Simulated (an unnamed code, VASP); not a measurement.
## One calculation of MgFe3O, two programs

```
Mg Fe O
1.0
     2.93433    0.00000    0.00000
     0.00000    2.93433    0.00000
     0.00000    0.00000   19.45852
Mg Fe O
3 9 3
Direct
  0.00000 0.00000 0.11354
  0.50000 0.50000 0.00000
  0.00000 0.00000 0.88646
  0.50000 0.50000 0.22074
  0.50000 0.50000 0.77926
  0.00000 0.00000 0.71404
  0.00000 0.00000 0.28596
  0.50000 0.50000 0.35890
  0.00000 0.00000 0.42955
  0.00000 0.00000 0.57045
  0.50000 0.50000 0.50000
  0.50000 0.50000 0.64110
  0.50000 0.50000 0.11026
  0.00000 0.00000 0.00000
  0.50000 0.50000 0.88974
```

Alike in both runs: functional PBE; k mesh 10 × 10 × 2; occupations gaussian, width 0.1 eV; collinear spin.

The unnamed code relaxed the structure, and its values are those at the end. VASP's run is a single point on that final structure, the one shown.

```csv
,VASP,unnamed code
version,VASP 6.6.1,unnamed code
potentials or method,"VASP PAW PBE potentials, release 64 (Mg, Fe, O)","scalar-relativistic, plane waves, PAW"
plane-wave cutoff (eV),520,420
valence electrons in the cell,96,192
```

The unnamed code gave:

| Item | Value |
| --- | --- |
| gap on the k mesh at the Fermi level (eV) | none |
| pressure (GPa) | 0.0 |
| rms of the force components (eV/Å) | 0.001 |
| net moment per atom (μB) | 1.50 |
| size of the moment on the site where the two differ most (μB) | 2.71 |

Task: Estimate VASP's values.

Result: gap on the k mesh at the Fermi level (eV): none; pressure (GPa): -0.2; rms of the force components (eV/Å): 0.010; net moment per atom (μB): 1.50; size of the moment on the site where the two differ most (μB): 2.79.

Site moments also hang on the region over which each program counts them. A gap of «none» marks a metal or a gap that the smearing closes. With one functional, cell and mesh, what is left measures potentials, basis and numerics. VASP's potentials hold 96 valence electrons a cell and the unnamed code's 192, so a difference there can come from the potentials and not from the codes.

Cost of the runs:

- unnamed code: 20 min of wall time on 1 thread of an Intel Xeon Platinum 8375C (Ice Lake), started by `dft run input.yaml --threads 1 --pin off --max-ram 2560MiB --backend cpu --events-out ev --progress --plain --runs-dir out`.

Each time is that of a single run on a host shared with other jobs, which can slow it. The unnamed code's time covers its whole relaxation, of 5 steps. The unnamed code was a development build.
